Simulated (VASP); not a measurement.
The system is Be.

```
Be
1.0
     2.07000    0.00000    0.00000
     0.00000    2.07000    0.00000
     0.00000    0.00000    2.07000
Be
1
Direct
  0.00000 0.00000 0.00000
```

This isn't the form of Be at room conditions, which is hcp.

| Item | Value |
| --- | --- |
| Program | VASP 6.6.1 |
| Task | relaxation of cell and atoms |
| Functional | PBE |
| Potentials or basis | VASP PAW PBE potentials, release 64 (Be) |
| Cutoff | 600 eV |
| k mesh | 19 × 19 × 19 |
| Occupations | fermi-dirac, width 0.05 eV |
| Spin | no spin polarisation |

At the start: pressure 14.0 GPa; volume 8.87 Å³/atom.

Q: How do energy, volume and symmetry change on relaxing?

A: Over 4 steps the energy falls by 55.6 meV/atom and the volume is 10.28 Å³/atom (+15.9 %); space group Pm-3m (No. 221, to 0.1 Å) before and after.

Step by step:
| step | energy change (eV) | largest force (eV/Å) | pressure (GPa) | volume (Å³) |
| --- | --- | --- | --- | --- |
| 1 | 0.0000 | 0.0000 | 14.04 | 8.87 |
| 2 | -0.0522 | 0.0000 | 2.97 | 9.91 |
| 3 | -0.0555 | 0.0000 | -0.42 | 10.34 |
| 4 | -0.0556 | 0.0000 | -0.01 | 10.28 |

Final structure:
```yaml
crystal:
  lattice:
    - [2.17464, 0.00000, 0.00000]
    - [0.00000, 2.17464, 0.00000]
    - [0.00000, 0.00000, 2.17464]
  atoms:
    - { symbol: Be, position: [0.00000, 0.00000, 0.00000] }
```

Caveat: the volume moved by over 15 % at a fixed basis, so the end points are rough.

The PBE cell relaxation behind this needed 12 s of wall time on one MPI rank of Intel Xeon 8481C. Launch command: `mpirun -np 1 vasp_std > vasp.out`. The host was shared, so the time is rough.
